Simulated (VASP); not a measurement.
# Cu (Cmcm) in VASP: further runs

Cu is run at these levels: PBEsol; tasks: single point.

Everything below comes from runs of VASP 6.6.1. Logs are shortened: lines on timing, memory, paths and dates and some standing lists are left out, and cuts for length are marked.

### Step 1. The cell of the first run

Symmetry: Cmcm, No. 63, orthorhombic system. The conventional cell has a = 2.429 Å, b = 8.790 Å, c = 2.468 Å, α = 90.00°, β = 90.00°, γ = 90.00°. Cu (site symmetry m2m) has 10 Cu at 2.43 to 2.68 Å within 3.2 Å.

### Step 2. Single point, PBEsol (normal strain along x +0.0000, normal strain along y +0.1100)

INCAR

```
SYSTEM = Cu
ALGO     = Fast           ! electronic algorithm
EDIFF    = 1E-7           ! SCF threshold, eV
ENCUT    = 520            ! plane-wave cutoff, eV
GGA      = PS             ! functional
ISIF     = 2              ! what is computed and relaxed
ISMEAR   = 0              ! smearing method
LASPH    = .TRUE.         ! aspherical terms in the spheres
LCHARG   = .FALSE.        ! write CHGCAR
LREAL    = .FALSE.        ! projectors in reciprocal space
LWAVE    = .FALSE.        ! write WAVECAR
NBANDS   = 18             ! bands
NELM     = 60             ! most SCF steps
PREC     = Accurate       ! precision mode
SIGMA    = 0.15           ! smearing width, eV
```

KPOINTS

```
k-points
0
G
  20 20 18
  0 0 0
```

POSCAR

```
Cu
1.0
    1.2146947347     -4.3950078047      0.0000000000
    1.2146947347      4.3950078047      0.0000000000
    0.0000000000      0.0000000000      2.4675572805
Cu
2
Direct
    0.1338543804      0.8661456196      0.2500000000
    0.8661456196      0.1338543804      0.7500000000
```

Potentials or basis: VASP PAW PBE potentials, release 64 (Cu).

The run is started by

```bash
$ cat potpaw_PBE.64/Cu/POTCAR > POTCAR
$ mpirun -np 1 vasp_std > vasp.out
```

OUTCAR:

```text
SYSTEM = Cu
   EDIFF = 1E-7
   ENCUT = 520
   GGA = PS
   ISIF = 2
   ISMEAR = 0
   LASPH = .TRUE.
   LREAL = .FALSE.
   NELM = 60
   PREC = Accurate

 ion  position               nearest neighbor table
   1  0.134  0.866  0.250-   2 2.66   2 2.66   2 2.68   2 2.68   2 2.68   2 2.68
   2  0.866  0.134  0.750-   1 2.66   1 2.66   1 2.68   1 2.68   1 2.68   1 2.68

  LATTYP: Found a base centered orthorhombic cell.
 ALAT       =     2.4293894694
 B/A-ratio  =     3.6181994366
 C/A-ratio  =     1.0157108655

  Lattice vectors:

 A1 = (   1.2146947347,  -4.3950078047,   0.0000000000)
 A2 = (   1.2146947347,   4.3950078047,   0.0000000000)
 A3 = (   0.0000000000,   0.0000000000,   2.4675572805)

Analysis of symmetry for initial positions (statically):
=====================================================================
 Subroutine PRICEL returns:
 Original cell was already a primitive cell.

 Routine SETGRP: Setting up the symmetry group for a
 base centered orthorhombic supercell.

 Subroutine GETGRP returns: Found  8 space group operations
 (whereof  4 operations were pure point group operations)
 out of a pool of  8 trial point group operations.

The static configuration has the point symmetry C_2h.
 The point group associated with its full space group is D_2h.

Analysis of symmetry for dynamics (positions and initial velocities):
=====================================================================
 Subroutine PRICEL returns:
 Original cell was already a primitive cell.

 Routine SETGRP: Setting up the symmetry group for a
 base centered orthorhombic supercell.

 Subroutine GETGRP returns: Found  8 space group operations
 (whereof  4 operations were pure point group operations)
 out of a pool of  8 trial point group operations.

The dynamic configuration has the point symmetry C_2h.
 The point group associated with its full space group is D_2h.

 Subroutine INISYM returns: Found  8 space group operations
 (whereof  4 operations are pure point group operations),
 and found     1 'primitive' translations

----------------------------------------------------------------------------------------

                                     Primitive cell

  volume of cell :      26.3466

  direct lattice vectors                    reciprocal lattice vectors
     1.214694735 -4.395007805  0.000000000     0.411626054 -0.113765441  0.000000000
     1.214694735  4.395007805  0.000000000     0.411626054  0.113765441  0.000000000
     0.000000000  0.000000000  2.467557280     0.000000000  0.000000000  0.405259083

  length of vectors
     4.559778164  4.559778164  2.467557280     0.427058056  0.427058056  0.405259083

  position of ions in fractional coordinates (direct lattice)
     0.133854380  0.866145620  0.250000000
     0.866145620  0.133854380  0.750000000

  ion indices of the primitive-cell ions
   primitive index   ion index
                 1           1
                 2           2

----------------------------------------------------------------------------------------

 KPOINTS: k-points

Automatic generation of k-mesh.
 Grid dimensions read from file:
 generate k-points for:   20   20   18

 Generating k-lattice:

  Cartesian coordinates                     Fractional coordinates (reciprocal lattice)
     0.020581303 -0.005688272  0.000000000     0.050000000 -0.000000000  0.000000000
     0.020581303  0.005688272  0.000000000    -0.000000000  0.050000000  0.000000000
     0.000000000  0.000000000  0.022514393     0.000000000  0.000000000  0.055555556

  Length of vectors
     0.021352903  0.021352903  0.022514393

  Shift w.r.t. Gamma in fractional coordinates (k-lattice)
     0.000000000  0.000000000  0.000000000

 Subroutine IBZKPT returns following result:
 ===========================================

 Found   1110 irreducible k-points:

 Following reciprocal coordinates:
            Coordinates               Weight
  0.000000  0.000000  0.000000      1.000000
  0.050000  0.000000  0.000000      4.000000
  0.100000  0.000000  0.000000      4.000000
  0.150000  0.000000  0.000000      4.000000
  0.200000  0.000000  0.000000      4.000000
  0.250000  0.000000  0.000000      4.000000
[... 16 lines left out ...]
 -0.400000  0.050000  0.000000      4.000000
 -0.350000  0.050000  0.000000      4.000000
 [... further k-points ...]
   k-points           NKPTS =   1110   k-points in BZ     NKDIM =   1110   number of bands    NBANDS=     18
   number of dos      NEDOS =    301   number of ions     NIONS =      2
   total plane-waves  NPLWV =  23328
   dimension x,y,z NGX =    36 NGY =   36 NGZ =   18
   dimension x,y,z NGXF=    72 NGYF=   72 NGZF=   36
   ions per type =               2
   NGX,Y,Z   is equivalent  to a cutoff of  13.13, 13.13, 12.13 a.u.
   NGXF,Y,Z  is equivalent  to a cutoff of  26.25, 26.25, 24.25 a.u.
 SYSTEM =  Cu
   PREC   = accura    normal or accurate (medium, high low for compatibility)
   ISTART =      0    job   : 0-new  1-cont  2-samecut
   ICHARG =      2    charge: 1-file 2-atom 10-const
   ISPIN  =      1    spin polarized calculation?
   LNONCOLLINEAR =      F non collinear calculations
   LSORBIT =      F    spin-orbit coupling
   LASPH  =      T    aspherical Exc in radial PAW
   ENCUT  =  520.0 eV  38.22 Ry    6.18 a.u.   8.48  8.48  4.59*2*pi/ulx,y,z
   NELM   =     60;   NELMIN=  2; NELMDL= -5     # of ELM steps
   EDIFF  = 0.1E-06   stopping-criterion for ELM
   LREAL  =      F    real-space projection
   EDIFFG = 0.1E-05   stopping-criterion for IOM
   NSW    =      0    number of steps for IOM
   IBRION =     -1    ionic relax: 0-MD 1-quasi-New 2-CG
   NFREE  =      0    steps in history (QN), initial steepest desc. (CG)
   ISIF   =      2    stress and relaxation
   ISYM   =      2    0-nonsym 1-usesym 2-fastsym
   POTIM  = 0.5000    time-step for ionic-motion
   TEBEG  =    0.0;   TEEND  =   0.0 temperature during run
   PSTRESS=    0.0 pullay stress
   NELECT =      22.0000    total number of electrons
   NUPDOWN=      -1.0000    fix difference up-down
   EMIN   =  10.00;   EMAX   =-10.00  energy-range for DOS
   EFERMI =   0.00;   METHOD = LEGACY
   ISMEAR =     0;   SIGMA  =   0.15  broadening in eV -4-tet -1-fermi 0-gaus
   EFERMI_NEDOS =   21; number of points for ismear=-14 and -15
   IALGO  =     68    algorithm
   IMIX   =      4    mixing-type and parameters
     AMIX     =   0.40;   BMIX     =  1.00
     AMIX_MAG =   1.60;   BMIX_MAG =  1.00
  volume/ion in A,a.u.               =      13.17        88.90
  Fermi-wavevector in a.u.,A,eV,Ry     =   1.541610  2.913220 32.335060  2.376560
  Thomas-Fermi vector in A             =   2.647531
   LORBIT       =      0    0 simple, 1 ext, 2 COOP (PROOUT), +10 PAW based schemes
   GGA     = PS    functional components
   LHFCALC =     F    Hartree Fock is set to
   AEXX    =    0.0000 exact exchange contribution
   IVDW    =     0    specifies the selected vdW correction
   LEPSILON=     F    determine dielectric tensor
   LRPA    =     F    only Hartree local field effects (RPA)
 non-spin polarized calculation
 RMM-DIIS sequential band-by-band and
 Gauss-broadening in eV      SIGMA  =   0.15
  energy-cutoff  :      520.00
  volume of cell :       26.35
 maximum number of plane-waves:       741
 NGX is ok and might be reduce to    36

 number of electron      21.9999979 magnetization

 Free energy of the ion-electron system (eV)
  ---------------------------------------------------
  ext. energy  EPLUGINS =         0.00000000
  ---------------------------------------------------
  free energy    TOTEN  =        -8.13387636 eV

  energy without entropy =       -8.12674132  energy(sigma->0) =       -8.13030884

 E-fermi :   6.0827     XC(G=0): -12.2486

 val. band max:        6.0806470941   @ k =  -0.4000   0.3500   0.3889
 cond. band min:       6.0846794797   @ k =  -0.2500   0.2500   0.5000
 fundamental gap:      0.0040323856
 Fermi energy:         6.0827245897

 k-point     1 :       0.0000    0.0000    0.0000
  band No.  band energies     occupation
      1      -2.4774      2.00000
      2       1.4783      2.00000
      3       2.1909      2.00000
      4       2.5346      2.00000
      5       3.2987      2.00000
      6       3.6628      2.00000
[... 10 lines left out ...]
     17      26.0506      0.00000
     18      27.8569      0.00000

 k-point     2 :       0.0500    0.0000    0.0000
  band No.  band energies     occupation
      1      -2.4056      2.00000
      2       1.5131      2.00000
      3       2.2166      2.00000
      4       2.5597      2.00000
      5       3.3028      2.00000
      6       3.6698      2.00000
[... 10 lines left out ...]
     17      26.4215      0.00000
     18      28.0850      0.00000

 k-point     3 :       0.1000    0.0000    0.0000
  band No.  band energies     occupation
      1      -2.1918      2.00000
      2       1.6098      2.00000
      3       2.2952      2.00000
      4       2.6328      2.00000
      5       3.3159      2.00000
      6       3.6901      2.00000
[... 10 lines left out ...]
     17      26.6566      0.00000
     18      28.0326      0.00000

 k-point     4 :       0.1500    0.0000    0.0000
  band No.  band energies     occupation
      1      -1.8414      2.00000
      2       1.7465      2.00000
      3       2.4279      2.00000
      4       2.7466      2.00000
      5       3.3356      2.00000
      6       3.4203      2.00000
[... 10 lines left out ...]
     17      26.8344      0.00000
     18      27.8909      0.00000

 k-point     5 :       0.2000    0.0000    0.0000
  band No.  band energies     occupation
      1      -1.3646      2.00000
      2       1.8925      2.00000
      3       2.6028      2.00000
      4       2.8652      2.00000
      5       3.1285      2.00000
      6       3.4041      2.00000
[... 10 lines left out ...]
     17      27.0334      0.00000
     18      27.7511      0.00000

 k-point     6 :       0.2500    0.0000    0.0000
  band No.  band energies     occupation
      1      -0.7800      2.00000
      2       2.0192      2.00000
      3       2.7517      2.00000
      4       2.8224      2.00000
      5       3.0951      2.00000
      6       3.5404      2.00000
[... 10 lines left out ...]
     17      27.2167      0.00000
     18      27.6283      0.00000

 k-point     7 :       0.3000    0.0000    0.0000
  band No.  band energies     occupation
      1      -0.1212      2.00000
      2       2.0987      2.00000
      3       2.6347      2.00000
      4       2.9482      2.00000
      5       3.1439      2.00000
      6       3.7368      2.00000
[... 10 lines left out ...]
     17      25.8897      0.00000
     18      27.5028      0.00000

 k-point     8 :       0.3500    0.0000    0.0000
  band No.  band energies     occupation
      1       0.5500      2.00000
      2       2.1025      2.00000
      3       2.5824      2.00000
      4       3.0426      2.00000
      5       3.2000      2.00000
      6       3.8132      2.00000
[... 10 lines left out ...]
     17      25.9889      0.00000
     18      27.4773      0.00000
[... 229 lines left out ...]
     17      27.4608      0.00000
     18      28.1504      0.00000

 k-point    20 :       0.4500    0.0500    0.0000
  band No.  band energies     occupation
      1       1.6477      2.00000
      2       1.9565      2.00000
      3       2.6534      2.00000
      4       3.0540      2.00000
      5       3.5630      2.00000
      6       3.7467      2.00000
[... 10 lines left out ...]
     17      27.0984      0.00000
     18      29.0671      0.00000

 k-point    21 :       0.5000    0.0500    0.0000
  band No.  band energies     occupation
      1       1.5604      2.00000
      2       1.9349      2.00000
      3       2.6600      2.00000
      4       3.0614      2.00000
      5       3.6361      2.00000
      6       3.7710      2.00000
[... 10 lines left out ...]
     17      26.8014      0.00000
     18      28.9416      0.00000

 k-point    22 :      -0.4500    0.0500    0.0000
  band No.  band energies     occupation
      1       1.2072      2.00000
      2       1.9802      2.00000
      3       2.6395      2.00000
      4       3.0711      2.00000
      5       3.4455      2.00000
      6       3.7966      2.00000
[... 10 lines left out ...]
     17      26.5846      0.00000
     18      27.3352      0.00000

 k-point    23 :      -0.4000    0.0500    0.0000
  band No.  band energies     occupation
      1       0.6512      2.00000
      2       2.0262      2.00000
      3       2.6214      2.00000
      4       3.0670      2.00000
      5       3.2088      2.00000
      6       3.7903      2.00000
[... 10 lines left out ...]
     17      26.1767      0.00000
     18      26.4511      0.00000

 k-point    24 :      -0.3500    0.0500    0.0000
  band No.  band energies     occupation
      1      -0.0107      2.00000
      2       2.0304      2.00000
      3       2.6553      2.00000
      4       2.9455      2.00000
      5       3.1233      2.00000
      6       3.7562      2.00000
[... 10 lines left out ...]
     17      25.1074      0.00000
     18      26.3997      0.00000

 [... further k-points ...]
[... 5 lines left out ...]
  --------------------------------------------------------------------------------------
  -------------------------------------------------------------------------------------
  Total       -0.8025708     -3.1069403     -1.3832284      0.0000000     -0.0000000      0.0000000
  in kB      -48.8056292   -188.9380581    -84.1163533      0.0000000     -0.0000000      0.0000000
  external PRESSURE =    -107.2866802 kB  Pullay stress =       0.0000000 kB

 VOLUME and BASIS-vectors are now :
 -----------------------------------------------------------------------------
  energy-cutoff  :      520.00
  volume of cell :       26.35
      direct lattice vectors                 reciprocal lattice vectors
     1.214694735 -4.395007805  0.000000000     0.411626054 -0.113765441  0.000000000
     1.214694735  4.395007805  0.000000000     0.411626054  0.113765441  0.000000000
     0.000000000  0.000000000  2.467557280     0.000000000  0.000000000  0.405259083

 POSITION                                       TOTAL-FORCE (eV/Angst)
 -----------------------------------------------------------------------------------
      1.21469      3.21843      0.61689         0.000000     -0.014122      0.000000
      1.21469     -3.21843      1.85067         0.000000      0.014122     -0.000000
 -----------------------------------------------------------------------------------
    total drift:                                0.000000     -0.000000      0.000000

  FREE ENERGIE OF THE ION-ELECTRON SYSTEM (eV)
  ---------------------------------------------------
  free  energy   TOTEN  =        -8.1338763605 eV

  energy  without entropy=       -8.1267413212  energy(sigma->0) =       -8.13030884
```

It took 14 min on 1 thread of Intel Xeon Platinum 8175M at 2.50GHz (Skylake/Cascade Lake), shared host; peak memory 0.52 GiB.

What came out:

```
Free energy            : -8.1339 eV
Pressure               : -10.7 GPa
Largest force          : 0.014 eV/Å
Band gap on the k mesh : zero (bands 11 and 12 overlap by 5.90 eV)
```

Forces on the atoms (eV/Å):
```
Cu   0.000 -0.014  0.000
Cu   0.000  0.014  0.000
```

Stress tensor (GPa, compression positive):
```
 -4.88   0.00   0.00
  0.00 -18.89   0.00
  0.00   0.00  -8.41
```

Caveat: the cell differs from its parent crystal (normal strain along x +0.0000, normal strain along y +0.1100); the stress differs along the axes, from -19 to -5 GPa; the PAW data sets were made with another functional, which shifts forces and pressure a little.

(Part 1 of 2 ends here.)
